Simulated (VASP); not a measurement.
Here is a VASP 6.6.1 calculation.

INCAR

```
PREC = Accurate ; ENCUT = 820
EDIFF = 1E-6 ; ISMEAR = 0
SIGMA = 0.02 ; LREAL = F
LASPH = T ; NELM = 120
ALGO = Normal ; ISIF = 2
LWAVE = F ; LCHARG = F
GGA = PS ; NBANDS = 53
GGA_COMPAT = F
```

The input KPOINTS:

```
regular mesh
0
Gamma
  8 8 8
```

The input POSCAR:

```
Cu2O
1.0
    4.2333802962      0.0000000000      0.0000000000
    0.0000000000      4.2333802962      0.0000000000
    0.0000000000      0.0000000000      4.2333802962
Cu O
4 2
Direct
    0.2500000000      0.2500000000      0.2500000000
    0.2500000000      0.7500000000      0.7500000000
    0.7500000000      0.7500000000      0.2500000000
    0.7500000000      0.2500000000      0.7500000000
    0.0000000000      0.0000000000      0.0000000000
    0.5000000000      0.5000000000      0.5000000000
```

Potentials or basis: VASP PAW PBE potentials, release 64 (Cu_sv_GW, O).

Launch:

```sh
$ cat potpaw_PBE.64/Cu_sv_GW/POTCAR potpaw_PBE.64/O/POTCAR > POTCAR
$ mpirun -np 1 vasp_std > vasp.out
```

Estimate the pressure.

-1.8 GPa.

Predict the band gap on the k mesh.

0.55 eV.

Caveat: semilocal functionals underestimate gaps, and a narrow one can read as zero; the PAW data sets were made with another functional, which shifts forces and pressure a little. A k mesh can miss the band edges.

Run time: the PBEsol single point behind this (6 atoms in its input) needed 6 min (wall time) on one MPI rank of Intel Xeon Platinum 8259CL (Skylake/Cascade Lake). The host was shared with other jobs.
